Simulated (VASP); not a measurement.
# B (P6/mmm) in VASP: a series of runs

The runs below take B through single point, with r2SCAN.

Everything below comes from runs of VASP 6.6.1. Logs are shortened: lines on timing, memory, paths and dates and some standing lists are left out, and cuts for length are marked.

### Step 1. The cell of the first run

Symmetry: P6/mmm, No. 191, hexagonal system. Conventional cell: a = 2.781 Å, b = 2.781 Å, c = 2.758 Å, α = 90.00°, β = 90.00°, γ = 120.00°. Within 2.8 Å of B (site symmetry 6/mmm) lie 20 B at 2.12 to 2.78 Å. B (site symmetry -6m2) has 3 B at 1.61 Å within 2.1 Å.

### Step 2. Single point, r2SCAN (volume scaled by 0.92)

The input, POSCAR:

```
B
1.0
    2.7807901906      0.0000000000      0.0000000000
   -1.3903950953      2.4082349477      0.0000000000
    0.0000000000      0.0000000000      2.7578961082
B
3
Direct
    0.0000000000      0.0000000000      0.0000000000
    0.3333333333      0.6666666667      0.5000000000
    0.6666666667      0.3333333333      0.5000000000
```

The input, INCAR.step1:

```
SYSTEM = B
ALGO = Normal ; EDIFF = 1E-4
ENCUT = 520 ; GGA = PE
ISMEAR = -1 ; LASPH = .TRUE.
LCHARG = .FALSE. ; LREAL = .FALSE.
LWAVE = .TRUE. ; NBANDS = 12
NELM = 60 ; PREC = Accurate
SIGMA = 0.1
```

The input, INCAR.step2:

```
SYSTEM = B
ALGO = Normal ; EDIFF = 1E-6
ENCUT = 520 ; ISIF = 2
ISMEAR = -1 ; ISTART = 1
LASPH = .TRUE. ; LCHARG = .FALSE.
LMIXTAU = .TRUE. ; LREAL = .FALSE.
LWAVE = .FALSE. ; METAGGA = R2SCAN
NBANDS = 12 ; NELM = 60
PREC = Accurate ; SIGMA = 0.1
```

The input, KPOINTS:

```
k-points
0
G
  14 14 12
  0 0 0
```

Potentials or basis: VASP PAW PBE potentials, release 64 (B).

Started as:

```bash
$ cat potpaw_PBE.64/B/POTCAR > POTCAR
$ cp INCAR.step1 INCAR
$ mpirun -np 1 vasp_std > vasp.out
$ cp INCAR.step2 INCAR
$ mpirun -np 1 vasp_std > vasp.out
```

OUTCAR:

```text
SYSTEM = B
   EDIFF = 1E-6
   ENCUT = 520
   ISIF = 2
   ISMEAR = -1
   ISTART = 1
   LASPH = .TRUE.
   LREAL = .FALSE.
   METAGGA = R2SCAN
   NELM = 60
   PREC = Accurate

 ion  position               nearest neighbor table
   1  0.000  0.000  0.000-   2 2.12   3 2.12   2 2.12   3 2.12   3 2.12   3 2.12   2 2.12   2 2.12
                             3 2.12   3 2.12   2 2.12   2 2.12
   2  0.333  0.667  0.500-   3 1.61   3 1.61   3 1.61   1 2.12   1 2.12   1 2.12   1 2.12   1 2.12
                             1 2.12
   3  0.667  0.333  0.500-   2 1.61   2 1.61   2 1.61   1 2.12   1 2.12   1 2.12   1 2.12   1 2.12
                             1 2.12

  LATTYP: Found a hexagonal cell.
 ALAT       =     2.7807901906
 C/A-ratio  =     0.9917670587

  Lattice vectors:

 A1 = (   2.7807901906,   0.0000000000,   0.0000000000)
 A2 = (  -1.3903950953,   2.4082349477,   0.0000000000)
 A3 = (   0.0000000000,   0.0000000000,   2.7578961082)

Analysis of symmetry for initial positions (statically):
=====================================================================
 Subroutine PRICEL returns:
 Original cell was already a primitive cell.

 Routine SETGRP: Setting up the symmetry group for a
 hexagonal supercell.

 Subroutine GETGRP returns: Found 24 space group operations
 (whereof 24 operations were pure point group operations)
 out of a pool of 24 trial point group operations.

The static configuration has the point symmetry D_6h.

Analysis of symmetry for dynamics (positions and initial velocities):
=====================================================================
 Subroutine PRICEL returns:
 Original cell was already a primitive cell.

 Routine SETGRP: Setting up the symmetry group for a
 hexagonal supercell.

 Subroutine GETGRP returns: Found 24 space group operations
 (whereof 24 operations were pure point group operations)
 out of a pool of 24 trial point group operations.

The dynamic configuration has the point symmetry D_6h.

 Subroutine INISYM returns: Found 24 space group operations
 (whereof 24 operations are pure point group operations),
 and found     1 'primitive' translations

----------------------------------------------------------------------------------------

                                     Primitive cell

  volume of cell :      18.4691

  direct lattice vectors                    reciprocal lattice vectors
     2.780790191  0.000000000  0.000000000     0.359610014  0.207620939  0.000000000
    -1.390395095  2.408234948  0.000000000     0.000000000  0.415241877  0.000000000
     0.000000000  0.000000000  2.757896108     0.000000000  0.000000000  0.362595240

  length of vectors
     2.780790191  2.780790191  2.757896108     0.415241877  0.415241877  0.362595240

  position of ions in fractional coordinates (direct lattice)
     0.000000000  0.000000000  0.000000000
     0.333333333  0.666666667  0.500000000
     0.666666667  0.333333333  0.500000000

  ion indices of the primitive-cell ions
   primitive index   ion index
                 1           1
                 2           2
                 3           3

----------------------------------------------------------------------------------------

 KPOINTS: k-points

Automatic generation of k-mesh.
 Grid dimensions read from file:
 generate k-points for:   14   14   12

 Generating k-lattice:

  Cartesian coordinates                     Fractional coordinates (reciprocal lattice)
     0.025686430  0.014830067  0.000000000     0.071428571  0.000000000  0.000000000
     0.000000000  0.029660134  0.000000000     0.000000000  0.071428571  0.000000000
     0.000000000  0.000000000  0.030216270     0.000000000  0.000000000  0.083333333

  Length of vectors
     0.029660134  0.029660134  0.030216270

  Shift w.r.t. Gamma in fractional coordinates (k-lattice)
     0.000000000  0.000000000  0.000000000

 Subroutine IBZKPT returns following result:
 ===========================================

 Found    168 irreducible k-points:

 Following reciprocal coordinates:
            Coordinates               Weight
  0.000000  0.000000  0.000000      1.000000
  0.071429  0.000000  0.000000      6.000000
  0.142857  0.000000  0.000000      6.000000
  0.214286  0.000000  0.000000      6.000000
  0.285714  0.000000  0.000000      6.000000
  0.357143  0.000000  0.000000      6.000000
[... 16 lines left out ...]
  0.285714  0.285714  0.000000      6.000000
  0.357143  0.285714  0.000000      6.000000
 [... further k-points ...]
   k-points           NKPTS =    168   k-points in BZ     NKDIM =    168   number of bands    NBANDS=     12
   number of dos      NEDOS =    301   number of ions     NIONS =      3
   total plane-waves  NPLWV =  13824
   dimension x,y,z NGX =    24 NGY =   24 NGZ =   24
   dimension x,y,z NGXF=    48 NGYF=   48 NGZF=   48
   ions per type =               3
   NGX,Y,Z   is equivalent  to a cutoff of  14.35, 14.35, 14.47 a.u.
   NGXF,Y,Z  is equivalent  to a cutoff of  28.70, 28.70, 28.93 a.u.
 SYSTEM =  B
   PREC   = accura    normal or accurate (medium, high low for compatibility)
   ISTART =      1    job   : 0-new  1-cont  2-samecut
   ICHARG =      0    charge: 1-file 2-atom 10-const
   ISPIN  =      1    spin polarized calculation?
   LNONCOLLINEAR =      F non collinear calculations
   LSORBIT =      F    spin-orbit coupling
   LASPH  =      T    aspherical Exc in radial PAW
   ENCUT  =  520.0 eV  38.22 Ry    6.18 a.u.   5.17  5.17  5.13*2*pi/ulx,y,z
   NELM   =     60;   NELMIN=  2; NELMDL=  0     # of ELM steps
   EDIFF  = 0.1E-05   stopping-criterion for ELM
   LREAL  =      F    real-space projection
   EDIFFG = 0.1E-04   stopping-criterion for IOM
   NSW    =      0    number of steps for IOM
   IBRION =     -1    ionic relax: 0-MD 1-quasi-New 2-CG
   NFREE  =      0    steps in history (QN), initial steepest desc. (CG)
   ISIF   =      2    stress and relaxation
   ISYM   =      2    0-nonsym 1-usesym 2-fastsym
   POTIM  = 0.5000    time-step for ionic-motion
   TEBEG  =    0.0;   TEEND  =   0.0 temperature during run
   PSTRESS=    0.0 pullay stress
   NELECT =       9.0000    total number of electrons
   NUPDOWN=      -1.0000    fix difference up-down
   EMIN   =  10.00;   EMAX   =-10.00  energy-range for DOS
   EFERMI =   0.00;   METHOD = LEGACY
   ISMEAR =    -1;   SIGMA  =   0.10  broadening in eV -4-tet -1-fermi 0-gaus
   EFERMI_NEDOS =   21; number of points for ismear=-14 and -15
   IALGO  =     38    algorithm
   IMIX   =      4    mixing-type and parameters
     AMIX     =   0.40;   BMIX     =  1.00
     AMIX_MAG =   1.60;   BMIX_MAG =  1.00
  volume/ion in A,a.u.               =       6.16        41.55
  Fermi-wavevector in a.u.,A,eV,Ry     =   1.288271  2.434480 22.580814  1.659643
  Thomas-Fermi vector in A             =   2.420235
   LORBIT       =      0    0 simple, 1 ext, 2 COOP (PROOUT), +10 PAW based schemes
   METAGGA = R2SCAN    functional components
   LHFCALC =     F    Hartree Fock is set to
   AEXX    =    0.0000 exact exchange contribution
   IVDW    =     0    specifies the selected vdW correction
   LEPSILON=     F    determine dielectric tensor
   LRPA    =     F    only Hartree local field effects (RPA)
 non-spin polarized calculation
  energy-cutoff  :      520.00
  volume of cell :       18.47
 maximum number of plane-waves:       515
 NGX is ok and might be reduce to    24
   NGX = 11   NGY = 11   NGZ = 11

 number of electron       9.0000000 magnetization

 Free energy of the ion-electron system (eV)
  ---------------------------------------------------
  ext. energy  EPLUGINS =         0.00000000
  ---------------------------------------------------
  free energy    TOTEN  =       -18.58564580 eV

  energy without entropy =      -18.57378771  energy(sigma->0) =      -18.57971676

 E-fermi :   9.1080     XC(G=0): -13.6012

 val. band max:        9.0135880722   @ k =   0.2143   0.1429   0.5000
 cond. band min:       9.1295245367   @ k =   0.4286   0.0000   0.1667
 fundamental gap:      0.1159364645
 Fermi energy:         9.1079930971

 k-point     1 :       0.0000    0.0000    0.0000
  band No.  band energies     occupation
      1      -9.8026      2.00000
      2       4.1710      2.00000
      3       7.9553      1.99998
      4       7.9553      1.99998
      5      10.1156      0.00008
      6      10.1156      0.00008
      7      11.9020      0.00000
      8      20.1951      0.00000
      9      20.4320      0.00000
     10      21.9678      0.00000
     11      23.4732      0.00000
     12      24.8455      0.00000

 k-point     2 :       0.0714    0.0000    0.0000
  band No.  band energies     occupation
      1      -9.6927      2.00000
      2       4.3025      2.00000
      3       6.9010      2.00000
      4       7.1655      2.00000
      5      10.6539      0.00000
      6      11.0659      0.00000
      7      11.9662      0.00000
      8      20.5621      0.00000
      9      20.6528      0.00000
     10      21.6164      0.00000
     11      23.0505      0.00000
     12      24.7240      0.00000

 k-point     3 :       0.1429    0.0000    0.0000
  band No.  band energies     occupation
      1      -9.3632      2.00000
      2       4.6965      2.00000
      3       4.9811      2.00000
      4       5.9717      2.00000
      5      11.1901      0.00000
      6      12.1598      0.00000
      7      12.7066      0.00000
      8      20.5468      0.00000
      9      20.6303      0.00000
     10      21.7509      0.00000
     11      22.0555      0.00000
     12      24.4677      0.00000
[... 286 lines left out ...]
 k-point    23 :       0.2857    0.2857    0.0000
  band No.  band energies     occupation
      1      -4.6106      2.00000
      2      -1.7964      2.00000
      3      -1.5723      2.00000
      4      10.3473      0.00001
      5      13.5762      0.00000
      6      13.9533      0.00000
      7      14.1251      0.00000
      8      15.3161      0.00000
      9      16.2922      0.00000
     10      19.8092      0.00000
     11      21.7789      0.00000
     12      27.3531      0.00000

 k-point    24 :       0.3571    0.2857    0.0000
  band No.  band energies     occupation
      1      -3.4154      2.00000
      2      -3.0645      2.00000
      3      -1.7779      2.00000
      4      11.6827      0.00000
      5      12.2666      0.00000
      6      13.7807      0.00000
      7      14.1052      0.00000
      8      15.5611      0.00000
      9      16.0481      0.00000
     10      20.2897      0.00000
     11      22.3997      0.00000
     12      25.6994      0.00000

 [... further k-points ...]
[... 5 lines left out ...]
  --------------------------------------------------------------------------------------
  -------------------------------------------------------------------------------------
  Total        3.0975080      3.0975080      1.4843301      0.0000000     -0.0000000     -0.0000000
  in kB      268.7064195    268.7064195    128.7644855      0.0000000     -0.0000000     -0.0000000
  external PRESSURE =     222.0591082 kB  Pullay stress =       0.0000000 kB

 VOLUME and BASIS-vectors are now :
 -----------------------------------------------------------------------------
  energy-cutoff  :      520.00
  volume of cell :       18.47
      direct lattice vectors                 reciprocal lattice vectors
     2.780790191  0.000000000  0.000000000     0.359610014  0.207620939  0.000000000
    -1.390395095  2.408234948  0.000000000     0.000000000  0.415241877  0.000000000
     0.000000000  0.000000000  2.757896108     0.000000000  0.000000000  0.362595240

 POSITION                                       TOTAL-FORCE (eV/Angst)
 -----------------------------------------------------------------------------------
      0.00000      0.00000      0.00000        -0.000000      0.000000      0.000000
     -0.00000      1.60549      1.37895        -0.000000      0.000000      0.000000
      1.39040      0.80274      1.37895         0.000000     -0.000000      0.000000
 -----------------------------------------------------------------------------------
    total drift:                                0.000000     -0.000000      0.000000

  FREE ENERGIE OF THE ION-ELECTRON SYSTEM (eV)
  ---------------------------------------------------
  free  energy   TOTEN  =       -18.5856458001 eV

  energy  without entropy=      -18.5737877125  energy(sigma->0) =      -18.57971676
```

Wall time 38 s (1 thread of Intel Xeon 6975P-C (Granite Rapids), shared host); peak memory 0.15 GiB.

What came out:

| Quantity | Value |
| --- | --- |
| Free energy | -18.5856 eV |
| Pressure | 22.2 GPa |

Levels at points of the mesh, in eV from the Fermi level:
| k point | band 1 | band 2 | band 3 | band 4 | band 5 | band 6 | band 7 | band 8 | band 9 |
| --- | --- | --- | --- | --- | --- | --- | --- | --- | --- |
| (0.00, 0.00, 0.00) | -18.91 | -4.94 | -1.15 | -1.15 | 1.01 | 1.01 | 2.79 | 11.09 | 11.32 |
| (0.50, 0.00, 0.00) | -13.77 | -13.38 | -6.17 | 1.16 | 1.64 | 2.13 | 5.78 | 6.81 | 8.32 |
| (0.00, 0.00, 0.50) | -15.44 | -13.79 | -0.13 | -0.13 | 4.53 | 4.53 | 7.20 | 7.20 | 9.11 |
| (0.50, 0.00, 0.50) | -11.26 | -9.44 | -8.65 | -7.02 | -3.71 | 1.75 | 4.79 | 5.33 | 15.04 |

Caveat: the cell differs from its parent crystal (volume scaled by 0.92); the PAW data sets were made with another functional, which shifts forces and pressure a little.

### Step 3. Single point, r2SCAN (volume scaled by 0.96)

The input, POSCAR:

```
B
1.0
    2.8205211326      0.0000000000      0.0000000000
   -1.4102605663      2.4426429528      0.0000000000
    0.0000000000      0.0000000000      2.7972999477
B
3
Direct
    0.0000000000      0.0000000000      0.0000000000
    0.3333333333      0.6666666667      0.5000000000
    0.6666666667      0.3333333333      0.5000000000
```

The input, INCAR.step1:

```
SYSTEM = B
ALGO = Normal
EDIFF = 1E-4
ENCUT = 520
GGA = PE
ISMEAR = -1
LASPH = .True.
LCHARG = .False.
LREAL = .False.
LWAVE = .True.
NBANDS = 12
NELM = 100
PREC = Accurate
SIGMA = 0.1
```

The input, INCAR.step2:

```
SYSTEM = B
ALGO = Normal
EDIFF = 1E-6
ENCUT = 520
ISIF = 2
ISMEAR = -1
ISTART = 1
LASPH = .True.
LCHARG = .True.
LELF = .True.
LMIXTAU = .True.
LREAL = .False.
LVHAR = .True.
LWAVE = .False.
METAGGA = R2SCAN
NBANDS = 12
NELM = 100
PREC = Accurate
SIGMA = 0.1
```

The input, KPOINTS:

```
k-points
0
Gamma
  14 14 12
  0 0 0
```

Potentials or basis: VASP PAW PBE potentials, release 64 (B).

Started as:

```bash
$ cat potpaw_PBE.64/B/POTCAR > POTCAR
$ cp INCAR.step1 INCAR
$ mpirun -np 1 vasp_std > vasp.out
$ cp INCAR.step2 INCAR
$ mpirun -np 1 vasp_std > vasp.out
```

Run time: 40 s. Hardware: 1 thread of Intel Xeon 6975P-C (Granite Rapids), shared host; peak memory 0.15 GiB.

Results (log left out):

* Free energy: -18.6669 eV
* Pressure: 10.2 GPa

Stress tensor (GPa, compression positive):
```
12.53  0.00  0.00
 0.00 12.53  0.00
 0.00  0.00  5.46
```

Levels at points of the mesh, in eV from the Fermi level:
| k point | band 2 | band 3 | band 4 | band 5 | band 6 | band 7 |
| --- | --- | --- | --- | --- | --- | --- |
| (0.00, 0.00, 0.00) | -4.74 | -1.11 | -1.11 | 1.02 | 1.02 | 2.51 |
| (0.50, 0.00, 0.00) | -13.05 | -5.96 | 1.17 | 1.64 | 1.86 | 5.55 |
| (0.00, 0.00, 0.50) | -13.38 | -0.14 | -0.14 | 4.39 | 4.39 | 7.07 |
| (0.50, 0.00, 0.50) | -9.31 | -8.29 | -6.88 | -3.59 | 1.74 | 4.53 |

Caveat: the cell differs from its parent crystal (volume scaled by 0.96); the PAW data sets were made with another functional, which shifts forces and pressure a little.

### Step 4. Single point, r2SCAN

This run uses another cell than the first one, of 6.69 Å³/atom, 1.087 times its volume.

The input, POSCAR:

```
B
1.0
    2.8591632103      0.0000000000      0.0000000000
   -1.4295816051      2.4761079736      0.0000000000
    0.0000000000      0.0000000000      2.8356238873
B
3
Direct
    0.0000000000      0.0000000000      0.0000000000
    0.3333333333      0.6666666667      0.5000000000
    0.6666666667      0.3333333333      0.5000000000
```

The input, INCAR.step1:

```
PREC = Accurate
ENCUT = 520
ISMEAR = -1
SIGMA = 0.1
LREAL = False
LASPH = True
NELM = 100
NBANDS = 12
GGA = PE
ALGO = Normal
EDIFF = 1E-4
LWAVE = True
LCHARG = False
```

The input, INCAR.step2:

```
PREC = Accurate
ENCUT = 520
EDIFF = 1E-6
ISMEAR = -1
SIGMA = 0.1
LREAL = False
LASPH = True
NELM = 100
ALGO = Normal
ISIF = 2
LWAVE = False
LCHARG = False
METAGGA = R2SCAN
LMIXTAU = True
NBANDS = 12
ISTART = 1
```

The input, KPOINTS:

```
Automatic mesh
0
Gamma
  14 14 12
```

Started as:

```bash
$ cat potpaw_PBE.64/B/POTCAR > POTCAR
$ cp INCAR.step1 INCAR
$ mpirun -np 1 vasp_std > vasp.out
$ cp INCAR.step2 INCAR
$ mpirun -np 1 vasp_std > vasp.out
```

Wall time 36 s (1 thread of Intel Xeon 6975P-C (Granite Rapids), shared host); peak memory 0.15 GiB.

It converged, with:

```yaml
Free_energy: -18.6929 eV
Pressure: 0.2 GPa
```

Stress tensor (GPa, compression positive):
```
 0.59  0.00  0.00
 0.00  0.59  0.00
 0.00  0.00 -0.62
```

Levels at points of the mesh, in eV from the Fermi level:
```
           k point  band 1  band 2  band 3  band 4  band 5  band 6  band 7  band 8
(0.00, 0.00, 0.00)  -17.99   -4.56   -1.07   -1.07    1.03    1.03    2.23   10.37
(0.50, 0.00, 0.00)  -13.06  -12.73   -5.75    1.17    1.60    1.65    5.34    6.48
(0.00, 0.00, 0.50)  -14.76  -12.99   -0.15   -0.15    4.26    4.26    6.96    6.96
(0.50, 0.00, 0.50)  -10.60   -9.19   -7.95   -6.75   -3.47    1.74    4.30    4.96
```

Caveat: the PAW data sets were made with another functional, which shifts forces and pressure a little.

### Step 5. Overview

```tsv
cell	gap on the mesh (eV)	pressure (GPa)
a = 2.781, b = 2.781, c = 2.758 Å, angles 90.0, 90.0, 120.0°, 3 atoms	none	22.2
a = 2.821, b = 2.821, c = 2.797 Å, angles 90.0, 90.0, 120.0°, 3 atoms	none	10.2
a = 2.859, b = 2.859, c = 2.836 Å, angles 90.0, 90.0, 120.0°, 3 atoms	none	0.2
```

Alike in all rows: task single point; level r2SCAN; potentials or basis VASP PAW PBE potentials, release 64 (B); no spin polarisation; k mesh 14 × 14 × 12; cutoff (eV) 520; smearing fermi-dirac 0.1 eV.

Caveats: the PAW data sets were made with another functional, which shifts forces and pressure a little.

Absolute energies hang on the potentials; compare differences alone.
